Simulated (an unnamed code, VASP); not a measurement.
# Two plane-wave programs on BiTe

INCAR

```
  PREC = Accurate
  ENCUT = 520
  EDIFF = 1E-6
  ISMEAR = 0
  SIGMA = 0.15
  LREAL = False
  LASPH = True
  NELM = 80
  ALGO = Normal
  ISIF = 2
  LWAVE = False
  LCHARG = True
  GGA = PS
  LELF = True
  LVHAR = True
  NBANDS = 18
```

Contents of KPOINTS:

```
Automatic mesh
0
Gamma
  16 16 16
```

Contents of POSCAR:

```
BiTe
1.0
    0.0119893269      3.1971538327      3.1971538327
    3.1971538327      0.0119893269      3.1971538327
    3.2091431596      3.2091431596      0.0000000000
Bi Te
1 1
Direct
    0.0000000000      0.0000000000      0.0000000000
    0.5000000000      0.5000000000      0.5000000000
```

Input for the unnamed code:

```yaml
crystal:
  lattice:
    - [0.0119893269, 3.1971538327, 3.1971538327]
    - [3.1971538327, 0.0119893269, 3.1971538327]
    - [3.2091431596, 3.2091431596, 0.0]
  atoms:
    - { symbol: Bi, position: [0.0, 0.0, 0.0] }
    - { symbol: Te, position: [0.5, 0.5, 0.5] }
basis:
  ecutwfc: 420
kpoints:
  mp_grid: { grid: [16, 16, 16] }
hamiltonian:
  xc: pbesol
scf:
  occupations: { method: gaussian, width: 0.15 }
output:
  forces: true
  stress: true
  eigenvalues: true
  write_density: true
  write_potential: true
  elf: true
  volumetric_format: npy
```

Change from the starting cell: strain +0.0075 x Voigt [0, 0, 0, 0, 0, 1], atoms carried along.

Alike in both runs: task single point; functional PBEsol; k mesh 16 × 16 × 16; occupations gaussian, width 0.15 eV; no spin polarisation.

|  | VASP | unnamed code |
| --- | --- | --- |
| version | VASP 6.6.1 | unnamed code |
| potentials or method | VASP PAW PBE potentials, release 64 (Bi_d, Te) | scalar-relativistic, plane waves, PAW |
| plane-wave cutoff (eV) | 520 | 420 |
| valence electrons in the cell | 21 | 31 |

|  | VASP | unnamed code | unnamed code less VASP |
| --- | --- | --- | --- |
| gap on the k mesh at the Fermi level (eV) | none | none | - |
| pressure (GPa) | 0.0 | 0.1 | +0.01 |

VASP's potentials were made for PBE, not for PBEsol. A gap of «none» marks a metal or a gap that the smearing closes. VASP's potentials hold 21 valence electrons a cell and the unnamed code's 31, so a difference there can come from the potentials and not from the codes.

Spin-orbit coupling is off throughout.

Time and hardware:

- unnamed code: 59 s of wall time on 1 thread of an Arm Neoverse V1, started by `dft run input.yaml --threads 1 --pin off --max-ram 2560MiB --backend cpu --events-out ev --progress --plain --runs-dir out`.

Each time is that of a single run on a host shared with other jobs, which can slow it. A time includes anything else that the run computed. The unnamed code was a development build.
